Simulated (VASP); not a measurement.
# NiO (Fm-3m) in VASP: single point with RPBE+U

Aim: the single point of NiO with RPBE+U.

All numbers are computed with VASP 6.6.1; they aren't measurements. Logs are shortened: lines on timing, memory, paths and dates and some standing lists are left out, and cuts for length are marked.

## (1) The cell of the first run

It takes space group Fm-3m (No. 225, cubic). The conventional cell has a = 4.201 Å, b = 4.201 Å, c = 4.201 Å, α = 90.00°, β = 90.00°, γ = 90.00°. Ni (site symmetry m-3m) has 6 O at 2.10 Å within 2.8 Å. Within 2.8 Å of O (site symmetry m-3m) lie 6 Ni at 2.10 Å.

## (2) Single point, RPBE+U

File INCAR:

```
SYSTEM = NiO
PREC = Accurate
ENCUT = 700
EDIFF = 1E-6
ISMEAR = -1
SIGMA = 0.1
LREAL = .FALSE.
LASPH = .TRUE.
NELM = 200
ALGO = Normal
ISIF = 2
LWAVE = .FALSE.
LCHARG = .FALSE.
LMAXMIX = 4
LDAU = .TRUE.
LDAUTYPE = 2
LDAUL = 2 -1
LDAUU = 3.1 0
LDAUJ = 0 0
LDAUPRINT = 1
GGA = RP
NBANDS = 19
GGA_COMPAT = .FALSE.
```

File KPOINTS:

```
Automatic mesh
0
G
  7 7 7
  0 0 0
```

File POSCAR:

```
NiO
1.0
    0.0000000000      2.1005700000      2.1005700000
    2.1005700000      0.0000000000      2.1005700000
    2.1005700000      2.1005700000      0.0000000000
Ni O
1 1
Direct
    0.0000000000      0.0000000000      0.0000000000
    0.5000000000      0.5000000000      0.5000000000
```

Potentials or basis: VASP PAW PBE potentials, release 64 (Ni_sv_GW, O).

Launch:

```bash
> cat potpaw_PBE.64/Ni_sv_GW/POTCAR potpaw_PBE.64/O/POTCAR > POTCAR
> mpirun -np 1 vasp_std > vasp.out
```

OUTCAR:

```text
SYSTEM = NiO
   PREC = Accurate
   ENCUT = 700
   EDIFF = 1E-6
   ISMEAR = -1
   LREAL = .FALSE.
   LASPH = .TRUE.
   NELM = 200
   ISIF = 2
   GGA = RP

 ion  position               nearest neighbor table
   1  0.000  0.000  0.000-   2 2.10   2 2.10   2 2.10   2 2.10   2 2.10   2 2.10
   2  0.500  0.500  0.500-   1 2.10   1 2.10   1 2.10   1 2.10   1 2.10   1 2.10

  LATTYP: Found a face centered cubic cell.
 ALAT       =     4.2011400000

  Lattice vectors:

 A1 = (   0.0000000000,   2.1005700000,   2.1005700000)
 A2 = (   2.1005700000,   0.0000000000,   2.1005700000)
 A3 = (   2.1005700000,   2.1005700000,   0.0000000000)

Analysis of symmetry for initial positions (statically):
=====================================================================
 Subroutine PRICEL returns:
 Original cell was already a primitive cell.

 Routine SETGRP: Setting up the symmetry group for a
 face centered cubic supercell.

 Subroutine GETGRP returns: Found 48 space group operations
 (whereof 48 operations were pure point group operations)
 out of a pool of 48 trial point group operations.

The static configuration has the point symmetry O_h .

Analysis of symmetry for dynamics (positions and initial velocities):
=====================================================================
 Subroutine PRICEL returns:
 Original cell was already a primitive cell.

 Routine SETGRP: Setting up the symmetry group for a
 face centered cubic supercell.

 Subroutine GETGRP returns: Found 48 space group operations
 (whereof 48 operations were pure point group operations)
 out of a pool of 48 trial point group operations.

The dynamic configuration has the point symmetry O_h .

 Subroutine INISYM returns: Found 48 space group operations
 (whereof 48 operations are pure point group operations),
 and found     1 'primitive' translations

----------------------------------------------------------------------------------------

                                     Primitive cell

  volume of cell :      18.5371

  direct lattice vectors                    reciprocal lattice vectors
     0.000000000  2.100570000  2.100570000    -0.238030630  0.238030630  0.238030630
     2.100570000  0.000000000  2.100570000     0.238030630 -0.238030630  0.238030630
     2.100570000  2.100570000  0.000000000     0.238030630  0.238030630 -0.238030630

  length of vectors
     2.970654583  2.970654583  2.970654583     0.412281145  0.412281145  0.412281145

  position of ions in fractional coordinates (direct lattice)
     0.000000000  0.000000000  0.000000000
     0.500000000  0.500000000  0.500000000

  ion indices of the primitive-cell ions
   primitive index   ion index
                 1           1
                 2           2

----------------------------------------------------------------------------------------

 KPOINTS: Automatic mesh

Automatic generation of k-mesh.
 Grid dimensions read from file:
 generate k-points for:    7    7    7

 Generating k-lattice:

  Cartesian coordinates                     Fractional coordinates (reciprocal lattice)
    -0.034004376  0.034004376  0.034004376     0.142857143  0.000000000  0.000000000
     0.034004376 -0.034004376  0.034004376     0.000000000  0.142857143  0.000000000
     0.034004376  0.034004376 -0.034004376     0.000000000  0.000000000  0.142857143

  Length of vectors
     0.058897306  0.058897306  0.058897306

  Shift w.r.t. Gamma in fractional coordinates (k-lattice)
     0.000000000  0.000000000  0.000000000

 Subroutine IBZKPT returns following result:
 ===========================================

 Found     20 irreducible k-points:

 Following reciprocal coordinates:
            Coordinates               Weight
  0.000000  0.000000  0.000000      1.000000
  0.142857  0.000000  0.000000      8.000000
  0.285714  0.000000  0.000000      8.000000
  0.428571  0.000000  0.000000      8.000000
  0.142857  0.142857  0.000000      6.000000
  0.285714  0.142857  0.000000     24.000000
[... 12 lines left out ...]
 -0.428571  0.428571  0.142857     24.000000
 -0.285714  0.428571  0.142857     24.000000
   k-points           NKPTS =     20   k-points in BZ     NKDIM =     20   number of bands    NBANDS=     19
   number of dos      NEDOS =    301   number of ions     NIONS =      2
   total plane-waves  NPLWV =  21952
   dimension x,y,z NGX =    28 NGY =   28 NGZ =   28
   dimension x,y,z NGXF=    56 NGYF=   56 NGZF=   56
   ions per type =               1   1
   NGX,Y,Z   is equivalent  to a cutoff of  15.67, 15.67, 15.67 a.u.
   NGXF,Y,Z  is equivalent  to a cutoff of  31.34, 31.34, 31.34 a.u.
 SYSTEM =  NiO
   PREC   = accura    normal or accurate (medium, high low for compatibility)
   ISTART =      0    job   : 0-new  1-cont  2-samecut
   ICHARG =      2    charge: 1-file 2-atom 10-const
   ISPIN  =      1    spin polarized calculation?
   LNONCOLLINEAR =      F non collinear calculations
   LSORBIT =      F    spin-orbit coupling
   LASPH  =      T    aspherical Exc in radial PAW
   ENCUT  =  700.0 eV  51.45 Ry    7.17 a.u.   6.41  6.41  6.41*2*pi/ulx,y,z
   NELM   =    200;   NELMIN=  2; NELMDL= -5     # of ELM steps
   EDIFF  = 0.1E-05   stopping-criterion for ELM
   LREAL  =      F    real-space projection
   EDIFFG = 0.1E-04   stopping-criterion for IOM
   NSW    =      0    number of steps for IOM
   IBRION =     -1    ionic relax: 0-MD 1-quasi-New 2-CG
   NFREE  =      0    steps in history (QN), initial steepest desc. (CG)
   ISIF   =      2    stress and relaxation
   ISYM   =      2    0-nonsym 1-usesym 2-fastsym
   POTIM  = 0.5000    time-step for ionic-motion
   TEBEG  =    0.0;   TEEND  =   0.0 temperature during run
   PSTRESS=    0.0 pullay stress
   NELECT =      24.0000    total number of electrons
   NUPDOWN=      -1.0000    fix difference up-down
   EMIN   =  10.00;   EMAX   =-10.00  energy-range for DOS
   EFERMI =   0.00;   METHOD = LEGACY
   ISMEAR =    -1;   SIGMA  =   0.10  broadening in eV -4-tet -1-fermi 0-gaus
   EFERMI_NEDOS =   21; number of points for ismear=-14 and -15
   IALGO  =     38    algorithm
   IMIX   =      4    mixing-type and parameters
     AMIX     =   0.40;   BMIX     =  1.00
     AMIX_MAG =   1.60;   BMIX_MAG =  1.00
  volume/ion in A,a.u.               =       9.27        62.55
  Fermi-wavevector in a.u.,A,eV,Ry     =   1.784287  3.371814 43.316606  3.183681
  Thomas-Fermi vector in A             =   2.848304
   LORBIT       =      0    0 simple, 1 ext, 2 COOP (PROOUT), +10 PAW based schemes
 LDA+U is selected, type is set to LDAUTYPE =  2
   angular momentum for each species LDAUL =     2   -1
   U (eV)           for each species LDAUU =   3.1  0.0
   J (eV)           for each species LDAUJ =   0.0  0.0
   GGA     = RP    functional components
   LHFCALC =     F    Hartree Fock is set to
   AEXX    =    0.0000 exact exchange contribution
   IVDW    =     0    specifies the selected vdW correction
   LEPSILON=     F    determine dielectric tensor
   LRPA    =     F    only Hartree local field effects (RPA)
 non-spin polarized calculation
  energy-cutoff  :      700.00
  volume of cell :       18.54
 maximum number of plane-waves:       793
 NGX is ok and might be reduce to    28
   NGX = 13   NGY = 13   NGZ = 13

atom =   1  type =  1  l = 2

 onsite density matrix

spin component  1

  0.9190  0.0000  0.0000  0.0000 -0.0000
  0.0000  0.9190  0.0000 -0.0000  0.0000
  0.0000  0.0000  0.6014  0.0000 -0.0000
  0.0000 -0.0000  0.0000  0.9190  0.0000
 -0.0000  0.0000 -0.0000  0.0000  0.6014

spin component  2

  0.9190  0.0000  0.0000  0.0000 -0.0000
  0.0000  0.9190  0.0000 -0.0000  0.0000
  0.0000  0.0000  0.6014  0.0000 -0.0000
  0.0000 -0.0000  0.0000  0.9190  0.0000
 -0.0000  0.0000 -0.0000  0.0000  0.6014

 occupancies and eigenvectors

  o =  0.6014  v =  0.0000 -0.0000 -0.0426  0.0000 -0.9991  0.0000  0.0000  0.0000  0.0000  0.0000      0.0000  0.0000  0.0000  0.0000  0.0000  0.0000  0.0000  0.0000  0.0000  0.0000
  o =  0.6014  v =  0.0000  0.0000  0.0000  0.0000  0.0000  0.0000 -0.0000 -0.0426  0.0000 -0.9991      0.0000  0.0000  0.0000  0.0000  0.0000  0.0000  0.0000  0.0000  0.0000  0.0000
  o =  0.6014  v =  0.0000  0.0000  0.0000  0.0000  0.0000  0.0000 -0.0000 -0.9991  0.0000  0.0426      0.0000  0.0000  0.0000  0.0000  0.0000  0.0000  0.0000  0.0000  0.0000  0.0000
  o =  0.6014  v =  0.0000 -0.0000 -0.9991  0.0000  0.0426  0.0000  0.0000  0.0000  0.0000  0.0000      0.0000  0.0000  0.0000  0.0000  0.0000  0.0000  0.0000  0.0000  0.0000  0.0000
  o =  0.9190  v =  0.0000 -1.0000  0.0000  0.0076  0.0000  0.0000  0.0000  0.0000  0.0000  0.0000      0.0000  0.0000  0.0000  0.0000  0.0000  0.0000  0.0000  0.0000  0.0000  0.0000
  o =  0.9190  v =  0.0000  0.0000  0.0000  0.0000  0.0000  0.0000 -1.0000  0.0000  0.0076  0.0000      0.0000  0.0000  0.0000  0.0000  0.0000  0.0000  0.0000  0.0000  0.0000  0.0000
  o =  0.9190  v =  0.0000  0.0076  0.0000  1.0000  0.0000  0.0000  0.0000  0.0000  0.0000  0.0000      0.0000  0.0000  0.0000  0.0000  0.0000  0.0000  0.0000  0.0000  0.0000  0.0000
  o =  0.9190  v =  0.0000  0.0000  0.0000  0.0000  0.0000  0.0000  0.0076  0.0000  1.0000  0.0000      0.0000  0.0000  0.0000  0.0000  0.0000  0.0000  0.0000  0.0000  0.0000  0.0000
  o =  0.9190  v =  1.0000  0.0000  0.0000  0.0000  0.0000  0.0000  0.0000  0.0000  0.0000  0.0000      0.0000  0.0000  0.0000  0.0000  0.0000  0.0000  0.0000  0.0000  0.0000  0.0000
  o =  0.9190  v =  0.0000  0.0000  0.0000  0.0000  0.0000  1.0000  0.0000  0.0000  0.0000  0.0000      0.0000  0.0000  0.0000  0.0000  0.0000  0.0000  0.0000  0.0000  0.0000  0.0000

 number of electron      23.9999993 magnetization

 Free energy of the ion-electron system (eV)
  ---------------------------------------------------
  ext. energy  EPLUGINS =         0.00000000
  ---------------------------------------------------
  free energy    TOTEN  =        -9.17121959 eV

  energy without entropy =       -9.11507314  energy(sigma->0) =       -9.14314637

 E-fermi :   6.8548     XC(G=0): -12.6916

 val. band max:        6.8256843844   @ k =  -0.4286   0.4286   0.1429
 cond. band min:       7.0197818277   @ k =   0.2857   0.1429   0.0000
 fundamental gap:      0.1940974433
 Fermi energy:         6.8547843543

 k-point     1 :       0.0000    0.0000    0.0000
  band No.  band energies     occupation
      1     -95.9382      2.00000
      2     -56.2822      2.00000
      3     -56.2822      2.00000
      4     -56.2822      2.00000
      5     -13.5452      2.00000
      6       3.7782      2.00000
[... 417 lines left out ...]
      6       0.5489      2.00000
[... 11 lines left out ...]
     18      27.5924      0.00000
     19      30.0678      0.00000

------------------------ aborting loop because EDIFF is reached ----------------------------------------

  FORCE on cell =-STRESS in cart. coord.  units (eV):
  Direction    XX          YY          ZZ          XY          YZ          ZX
  --------------------------------------------------------------------------------------
  -------------------------------------------------------------------------------------
  Total        0.0471596      0.0471596      0.0471596      0.0000000     -0.0000000      0.0000000
  in kB        4.0760458      4.0760458      4.0760458      0.0000000     -0.0000000      0.0000000
  external PRESSURE =       4.0760458 kB  Pullay stress =       0.0000000 kB

 VOLUME and BASIS-vectors are now :
 -----------------------------------------------------------------------------
  energy-cutoff  :      700.00
  volume of cell :       18.54
      direct lattice vectors                 reciprocal lattice vectors
     0.000000000  2.100570000  2.100570000    -0.238030630  0.238030630  0.238030630
     2.100570000  0.000000000  2.100570000     0.238030630 -0.238030630  0.238030630
     2.100570000  2.100570000  0.000000000     0.238030630  0.238030630 -0.238030630

 POSITION                                       TOTAL-FORCE (eV/Angst)
 -----------------------------------------------------------------------------------
      0.00000      0.00000      0.00000        -0.000000      0.000000      0.000000
      2.10057      2.10057      2.10057         0.000000     -0.000000     -0.000000
 -----------------------------------------------------------------------------------
    total drift:                               -0.000000      0.000000      0.000000

  FREE ENERGIE OF THE ION-ELECTRON SYSTEM (eV)
  ---------------------------------------------------
  free  energy   TOTEN  =        -9.1712195884 eV

  energy  without entropy=       -9.1150731430  energy(sigma->0) =       -9.14314637
```

Run time: 16 s. Hardware: 1 thread of AMD EPYC 7R13 (Zen 3), shared host; peak memory 0.14 GiB.

What came out:

```yaml
Free_energy: -9.1712 eV
Pressure: 0.4 GPa
Band_gap_on_the_k_mesh: zero (bands 12 and 13 overlap by 2.62 eV)
```

Levels at points of the mesh, in eV from the Fermi level:
| k point | band 10 | band 11 | band 12 | band 13 | band 14 | band 15 |
| --- | --- | --- | --- | --- | --- | --- |
| (0.00, 0.00, 0.00) | -2.67 | -2.67 | -1.45 | -1.45 | 1.60 | 17.82 |

Eigenvalues of the final occupation matrices:
```csv
site,spin,trace,eigenvalues
site 1 d,1,3.96,0.60 0.60 0.92 0.92 0.92
site 1 d,2,3.96,0.60 0.60 0.92 0.92 0.92
```

Caveat: the k points lie up to 0.37 Å⁻¹ apart, too coarse for converged energies and pressures of a metal; the PAW data sets were made with another functional, which shifts forces and pressure a little; the run has no spin polarisation; U without spin polarisation on a metal has little footing.

The gap in the log of VASP goes by the Fermi energy; the results here count the filled bands.